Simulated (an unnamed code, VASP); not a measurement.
Two plane-wave programs on TeMo5

```
Te Mo
1.0
     0.00000    3.72018    3.72018
     3.72018    0.00000    3.72018
     3.72018    3.72018    0.00000
Te Mo
1 5
Direct
  0.00000 0.00000 0.00000
  0.75000 0.75000 0.75000
  0.87795 0.37402 0.37402
  0.37402 0.37402 0.37402
  0.37402 0.87795 0.37402
  0.37402 0.37402 0.87795
```

Change from the starting cell: species swapped into the Be5Co type (F-43m, No. 216).

Alike in both runs: task relaxation of cell and atoms; functional PBE; k mesh 10 × 10 × 10; occupations gaussian, width 0.1 eV; no spin polarisation.

|  | VASP | unnamed code |
| --- | --- | --- |
| version | VASP 6.6.1 | unnamed code |
| potentials or method | VASP PAW PBE potentials, release 64 (Te, Mo_sv) | scalar-relativistic, plane waves, PAW |
| plane-wave cutoff (eV) | 600 | 420 |
| valence electrons in the cell | 76 | 86 |

VASP gave:

```
gap on the k mesh at the Fermi level, each at its own relaxed structure (eV)  : none
relaxed volume (Å³/atom)                                                      : 17.21
relaxed length of the cell vector where the two differ most in proportion (Å) : 5.266
```

Problem. What did the unnamed code give for the same quantities?

Solution. gap on the k mesh at the Fermi level, each at its own relaxed structure (eV): none; relaxed volume (Å³/atom): 17.19; relaxed length of the cell vector where the two differ most in proportion (Å): 5.264.

A gap of «none» marks a metal or a gap that the smearing closes. VASP's potentials hold 76 valence electrons a cell and the unnamed code's 86, so a difference there can come from the potentials and not from the codes.

Spin-orbit coupling is off throughout.

Time and hardware:

- unnamed code: 41 s of wall time on 1 thread of an Intel Xeon 6975P-C (Granite Rapids), started by `dft run input.yaml --threads 1 --pin off --max-ram 2560MiB --backend cpu --events-out ev --progress --plain --runs-dir out`.

Each run was timed once on a host shared with other jobs, which can slow it. The unnamed code's time covers its whole relaxation, of 4 steps. The unnamed code was a development build.
